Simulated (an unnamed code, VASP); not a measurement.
# Si7C in VASP and in the unnamed code

```
C Si
1.0
     0.00000   -2.56851   -2.56851
     2.57951    5.16780   -2.59929
     5.16578   -2.59129    2.59129
C Si
1 7
Direct
  0.75087 0.50173 0.24830
  0.49580 0.99161 0.47810
  0.24916 0.49831 0.75032
  0.00250 0.00499 0.01713
  0.80674 0.61349 0.97910
  0.59112 0.18223 0.19456
  0.30024 0.60048 0.39515
  0.05358 0.10715 0.68734
```

Alike in both runs: functional PBEsol; k mesh 6 × 6 × 4; occupations gaussian, width 0.1 eV; no spin polarisation.

The unnamed code relaxed the structure, and its values are those at the end. VASP's run is a single point on that final structure, the one shown.

|  | VASP | unnamed code |
| --- | --- | --- |
| version | VASP 6.6.1 | unnamed code |
| potentials or method | VASP PAW PBE potentials, release 64 (C, Si) | scalar-relativistic, plane waves, PAW |
| plane-wave cutoff (eV) | 600 | 420 |
| valence electrons in the cell | 32 | 32 |

```tsv
	VASP	unnamed code	unnamed code less VASP
gap on the k mesh at the Fermi level (eV)	none	none	-
pressure (GPa)	0.1	0.0	-0.14
```

VASP's potentials were made for PBE, not for PBEsol, and the unnamed code warns of the same on its side. A gap of «none» marks a metal or a gap that the smearing closes.

How long it took:

- unnamed code: 20 s of wall time on 4 threads of an Intel Xeon Platinum 8488C (Sapphire Rapids), started by `dft run input.yaml --threads 4 --pin off --max-ram 12288MiB --backend cpu --events-out ev --progress --plain --runs-dir out`.

Each run was timed once on a shared host, so it is rough. The unnamed code's time covers its whole relaxation, of 7 steps. The unnamed code was a development build. These times show the scale of the cost.
